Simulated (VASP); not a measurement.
# K7Cl8 (a cell with a defect) in VASP: further runs

K7Cl8 (a cell with a defect) is run at these levels: PBEsol; tasks: single point.

All numbers are computed with VASP 6.6.1; they aren't measurements. Logs are shortened: lines on timing, memory, paths and dates and some standing lists are left out, and cuts for length are marked.

### 1 The cell of the first run

The cell holds a defect, 15 atoms: a = 8.874 Å, b = 8.874 Å, c = 8.874 Å, α = 60.00°, β = 60.00°, γ = 60.00°.

### 2 Single point, PBEsol

The input, INCAR:

```
ALGO = Normal
EDIFF = 1E-6
ENCUT = 520
GGA = PS
ISIF = 2
ISMEAR = -1
LASPH = T
LCHARG = T
LELF = T
LREAL = Auto
LVHAR = T
LWAVE = F
NBANDS = 72
NELM = 100
PREC = Accurate
SIGMA = 0.05
```

The input, KPOINTS:

```
k-points
0
Gamma
  1 1 1
```

The input, POSCAR:

```
K7Cl8
1.0
    0.0000000000      6.2747260000      6.2747260000
    6.2747260000      0.0000000000      6.2747260000
    6.2747260000      6.2747260000      0.0000000000
K Cl
7 8
Direct
    0.0183593674     -0.0824418469     -0.0476196092
   -0.0001593695      0.4865551101      0.0449422015
   -0.0524963162      0.5794197229      0.4832083505
    0.4753434652      0.0554526206      0.0040400170
    0.4702914518     -0.0203435178      0.5298637741
    0.6066798773      0.4851446900     -0.0157218020
    0.4528883014      0.5340870661      0.4687615045
    0.2818529447      0.3261257942      0.2401778181
    0.2009330766      0.2666411250      0.7699937814
    0.2632624915      0.8066009576      0.1399901765
    0.3560394510      0.6094369698      0.7889985953
    0.7423909825      0.2446003220      0.2877416480
    0.7901301188      0.2724820175      0.7472437840
    0.6895679588      0.7837394015      0.2644497943
    0.6900380989      0.8326100614      0.7410841525
```

Potentials or basis: VASP PAW PBE potentials, release 64 (K_sv, Cl).

Command:

```
$ cat potpaw_PBE.64/K_sv/POTCAR potpaw_PBE.64/Cl/POTCAR > POTCAR
$ mpirun -np 1 vasp_gam > vasp.out
```

OUTCAR:

```text
EDIFF = 1E-6
   ENCUT = 520
   GGA = PS
   ISIF = 2
   ISMEAR = -1
   LASPH = T
   LREAL = Auto
   NELM = 100
   PREC = Accurate

 ion  position               nearest neighbor table
   1  0.018  0.918  0.952-  10 2.88  13 2.98  14 3.11  11 3.16   2 3.56
   2  1.000  0.487  0.045-   8 3.10  12 3.13   9 3.14  11 3.18   1 3.56   6 3.79
   3  0.948  0.579  0.483-  13 3.00  14 3.01  15 3.21   8 3.21
   4  0.475  0.055  0.004-  14 3.00  10 3.02  15 3.06   9 3.22   8 3.23
   5  0.470  0.980  0.530-  15 2.77  14 2.91   8 3.18
   6  0.607  0.485  0.984-  13 2.85  12 2.86  11 2.94  15 2.96   8 3.13  10 3.22   2 3.79
   7  0.453  0.534  0.469-  11 2.85  12 3.03  14 3.07
   8  0.282  0.326  0.240-   2 3.10   6 3.13   5 3.18   3 3.21   4 3.23
   9  0.201  0.267  0.770-   2 3.14   4 3.22
  10  0.263  0.807  0.140-   1 2.88   4 3.02   6 3.22
  11  0.356  0.609  0.789-   7 2.85   6 2.94   1 3.16   2 3.18
  12  0.742  0.245  0.288-   6 2.86   7 3.03   2 3.13
  13  0.790  0.272  0.747-   6 2.85   1 2.98   3 3.00
  14  0.690  0.784  0.264-   5 2.91   4 3.00   3 3.01   7 3.07   1 3.11
  15  0.690  0.833  0.741-   5 2.77   6 2.96   4 3.06   3 3.21

  LATTYP: Found a face centered cubic cell.
 ALAT       =    12.5494520000

  Lattice vectors:

 A1 = (   0.0000000000,   6.2747260000,   6.2747260000)
 A2 = (   6.2747260000,   0.0000000000,   6.2747260000)
 A3 = (   6.2747260000,   6.2747260000,   0.0000000000)

Analysis of symmetry for initial positions (statically):
=====================================================================
 Subroutine PRICEL returns:
 Original cell was already a primitive cell.

 Routine SETGRP: Setting up the symmetry group for a
 face centered cubic supercell.

 Subroutine GETGRP returns: Found  1 space group operations
 (whereof  1 operations were pure point group operations)
 out of a pool of 48 trial point group operations.

The static configuration has the point symmetry C_1 .

Analysis of symmetry for dynamics (positions and initial velocities):
=====================================================================
 Subroutine PRICEL returns:
 Original cell was already a primitive cell.

 Routine SETGRP: Setting up the symmetry group for a
 face centered cubic supercell.

[... 118 lines left out ...]
   NUPDOWN=      -1.0000    fix difference up-down
   EMIN   =  10.00;   EMAX   =-10.00  energy-range for DOS
   EFERMI =   0.00;   METHOD = LEGACY
   ISMEAR =    -1;   SIGMA  =   0.05  broadening in eV -4-tet -1-fermi 0-gaus
   EFERMI_NEDOS =   21; number of points for ismear=-14 and -15
   IALGO  =     38    algorithm
   IMIX   =      4    mixing-type and parameters
     AMIX     =   0.40;   BMIX     =  1.00
     AMIX_MAG =   1.60;   BMIX_MAG =  1.00
  volume/ion in A,a.u.               =      32.94       222.29
  Fermi-wavevector in a.u.,A,eV,Ry     =   1.018558  1.924795 14.115503  1.037460
  Thomas-Fermi vector in A             =   2.152022
   LORBIT       =      0    0 simple, 1 ext, 2 COOP (PROOUT), +10 PAW based schemes
   GGA     = PS    functional components
   LHFCALC =     F    Hartree Fock is set to
   AEXX    =    0.0000 exact exchange contribution
   IVDW    =     0    specifies the selected vdW correction
   LEPSILON=     F    determine dielectric tensor
   LRPA    =     F    only Hartree local field effects (RPA)
 non-spin polarized calculation
  energy-cutoff  :      520.00
  volume of cell :      494.10
 maximum number of plane-waves:      6686
 NGX is ok and might be reduce to    70

 number of electron     119.0000002 magnetization

 Free energy of the ion-electron system (eV)
  ---------------------------------------------------
  ext. energy  EPLUGINS =         0.00000000
  ---------------------------------------------------
  free energy    TOTEN  =       -48.06281435 eV

  energy without entropy =      -47.92240647  energy(sigma->0) =      -47.99261041

 E-fermi :  -1.7934     XC(G=0):  -7.3692

 val. band max:       -1.8497943021   @ k =   0.0000   0.0000   0.0000
 cond. band min:       2.8877562945   @ k =   0.0000   0.0000   0.0000
 fundamental gap:      4.7375505966
 Fermi energy:        -1.7934480690

 k-point     1 :       0.0000    0.0000    0.0000
  band No.  band energies     occupation
      1     -29.8623      2.00000
      2     -29.6315      2.00000
      3     -29.5488      2.00000
      4     -29.3558      2.00000
      5     -29.2078      2.00000
      6     -29.1801      2.00000
[... 63 lines left out ...]
     70       5.7516      0.00000
     71       5.8696      0.00000
 [bands above 71 left out]

------------------------ aborting loop because EDIFF is reached ----------------------------------------

  FORCE on cell =-STRESS in cart. coord.  units (eV):
  Direction    XX          YY          ZZ          XY          YZ          ZX
  --------------------------------------------------------------------------------------
  -------------------------------------------------------------------------------------
  Total        2.0637624      3.6123661      0.3297778      1.5389003      0.2549623     -0.2639413
  in kB        6.6920009     11.7135367      1.0693446      4.9900715      0.8267463     -0.8558617
  external PRESSURE =       6.4916274 kB  Pullay stress =       0.0000000 kB

 VOLUME and BASIS-vectors are now :
 -----------------------------------------------------------------------------
  energy-cutoff  :      520.00
  volume of cell :      494.10
      direct lattice vectors                 reciprocal lattice vectors
     0.000000000  6.274726000  6.274726000    -0.079684754  0.079684754  0.079684754
     6.274726000  0.000000000  6.274726000     0.079684754 -0.079684754  0.079684754
     6.274726000  6.274726000  0.000000000     0.079684754  0.079684754 -0.079684754

 POSITION                                       TOTAL-FORCE (eV/Angst)
 -----------------------------------------------------------------------------------
     11.73335      6.09113      5.87263         0.214222     -0.126011      0.310370
      3.33500      6.55573      9.32673        -0.212482      0.105133     -0.180251
      6.66770      8.97733      9.58103        -0.087508      0.343917      0.148301
      0.37330      3.00800      3.33060         0.028954     -0.293972      0.190634
      9.47183      6.27570      9.09803         0.385516     -0.537210      0.150315
      9.22023      9.98283      6.85090         0.363700     -0.216503     -0.264410
      6.29260      5.78310      6.19300        -0.306836     -0.077941     -0.169590
      3.55340      3.27560      3.81490         0.078424     -0.027587     -0.184555
      6.50460      6.09230      2.93390         0.056616     -0.187453      0.052414
      5.93960      2.53030      6.71310         0.077133      0.444224     -0.213195
      8.77480      7.18480      6.05810         0.377478     -0.414762     -0.078767
      3.34030      6.46380      6.19310         0.023348      0.235318      0.025560
      6.39850      9.64660      6.66760        -0.399707     -0.032339     -0.103607
      6.57710      5.98620      9.24460        -0.490537      0.041902      0.072763
      9.87450      8.97990      9.55420        -0.108321      0.743284      0.244017
 -----------------------------------------------------------------------------------
    total drift:                                0.002373     -0.002865      0.004857

  FREE ENERGIE OF THE ION-ELECTRON SYSTEM (eV)
  ---------------------------------------------------
  free  energy   TOTEN  =       -48.0628143537 eV

  energy  without entropy=      -47.9224064714  energy(sigma->0) =      -47.99261041
```

stdout:

```text
POSCAR found type information on POSCAR K Cl
 POSCAR found :  2 types and      15 ions
 scaLAPACK will be used
 -----------------------------------------------------------------------------
|                                                                             |
|                                                                             |
|     You enforced a specific xc type in the INCAR file but a different       |
|     I HOPE YOU KNOW WHAT YOU ARE DOING!                                     |
|                                                                             |
 -----------------------------------------------------------------------------

 LDA part: xc-table for (Slater+PW92), standard interpolation
 POSCAR, INCAR and KPOINTS ok, starting setup
 FFT: planning ... GRIDC
 FFT: planning ... GRID_SOFT
 FFT: planning ... GRID
 WAVECAR not read
 entering main loop
```

Wall time 1.8 min (1 thread of Intel Xeon Platinum 8488C (Sapphire Rapids), shared host); peak memory 0.63 GiB.

Results:

| Property | Result |
| --- | --- |
| Free energy | -48.0628 eV |
| Pressure | 0.6 GPa |
| Largest force | 0.790 eV/Å |
| Band gap on the k mesh | zero (an odd number of electrons rules out a gap without spin polarisation) |

Forces on the atoms (eV/Å):
```
K    0.214 -0.126  0.310
K   -0.212  0.105 -0.180
K   -0.088  0.344  0.148
K    0.029 -0.294  0.191
K    0.386 -0.537  0.150
K    0.364 -0.217 -0.264
K   -0.307 -0.078 -0.170
Cl   0.078 -0.028 -0.185
Cl   0.057 -0.187  0.052
Cl   0.077  0.444 -0.213
Cl   0.377 -0.415 -0.079
Cl   0.023  0.235  0.026
Cl  -0.400 -0.032 -0.104
Cl  -0.491  0.042  0.073
Cl  -0.108  0.743  0.244
```

Caveat: the k points lie up to 0.87 Å⁻¹ apart, too coarse for converged energies and pressures of a metal; the PAW data sets were made with another functional, which shifts forces and pressure a little; an odd number of electrons without spin polarisation forces a metal; a magnetic or distorted state may lie lower.

### 3 Single point, PBEsol

The input, INCAR:

```
SYSTEM = K7Cl8
  PREC = Accurate
  ENCUT = 520
  EDIFF = 1E-6
  ISMEAR = -1
  SIGMA = 0.05
  LREAL = Auto
  LASPH = .TRUE.
  NELM = 100
  ALGO = Normal
  ISIF = 2
  LWAVE = .FALSE.
  LCHARG = .TRUE.
  GGA = PS
  LELF = .TRUE.
  LVHAR = .TRUE.
  NBANDS = 72
```

The input, KPOINTS:

```
Automatic mesh
0
G
  1 1 1
  0 0 0
```

The input, POSCAR:

```
K7Cl8
1.0
    0.0000000000      6.2747260000      6.2747260000
    6.2747260000      0.0000000000      6.2747260000
    6.2747260000      6.2747260000      0.0000000000
K Cl
7 8
Direct
   -0.0462649684      0.0833980639     -0.0853583089
   -0.0214033250      0.4180421583      0.1523572503
   -0.0594846691      0.6446257574      0.5089863685
    0.4505854120      0.1336472700      0.0247022739
    0.4324969728      0.0401611162      0.5486454707
    0.5047630765      0.5872686712     -0.0650307280
    0.5437289214      0.5410037028      0.4921091375
    0.2699400739      0.3727493440      0.2944192304
    0.1966141629      0.3313610825      0.8182189947
    0.2473096036      0.8524675022      0.2327591675
    0.1813943748      0.7839386134      0.7785837979
    0.7299282869      0.1642462157      0.2567124047
    0.7989512211      0.3381024128      0.6347528163
    0.7453711923      0.7754920295      0.1883269485
    0.7347731200      0.8177090123      0.7854685607
```

Potentials or basis: VASP PAW PBE potentials, release 64 (K_sv, Cl).

Command:

```
$ cat potpaw_PBE.64/K_sv/POTCAR potpaw_PBE.64/Cl/POTCAR > POTCAR
$ mpirun -np 1 vasp_gam > vasp.out
```

It took 2 min on 1 thread of Intel Xeon Platinum 8488C (Sapphire Rapids), shared host; peak memory 0.62 GiB.

Results (log left out):

```
Free energy            : -46.9446 eV
Pressure               : 0.8 GPa
Largest force          : 2.331 eV/Å
Band gap on the k mesh : zero (an odd number of electrons rules out a gap without spin polarisation)
```

Forces on the atoms (eV/Å):
```
K    0.084  0.610 -0.075
K   -0.020  0.083 -0.088
K   -0.436  0.140  0.615
K   -0.393  0.349 -0.143
K    0.260  0.179 -0.157
K    0.401  0.237 -0.282
K    0.420 -2.082 -0.960
Cl  -0.248 -0.391  0.025
Cl  -0.526 -0.257  0.011
Cl  -0.075 -0.075  0.054
Cl  -0.598  0.488  0.396
Cl   0.219  0.001  0.431
Cl   0.149  1.044  0.158
Cl   0.458 -0.029  0.257
Cl   0.305 -0.297 -0.241
```

Stress tensor (GPa, compression positive):
```
 0.71 -0.52 -0.52
-0.52  1.48 -0.06
-0.52 -0.06  0.33
```

Levels at points of the mesh, in eV from the Fermi level:
| k point | band 56 | band 57 | band 58 | band 59 | band 60 | band 61 | band 62 | band 63 | band 64 | band 65 |
| --- | --- | --- | --- | --- | --- | --- | --- | --- | --- | --- |
| (0.00, 0.00, 0.00) | -0.26 | -0.19 | -0.15 | -0.09 | -0.05 | 4.42 | 6.01 | 6.47 | 6.57 | 6.78 |

Caveat: the k points lie up to 0.87 Å⁻¹ apart, too coarse for converged energies and pressures of a metal; the PAW data sets were made with another functional, which shifts forces and pressure a little; an odd number of electrons without spin polarisation forces a metal; a magnetic or distorted state may lie lower.

The gap in the log of VASP goes by the Fermi energy; the results here count the filled bands.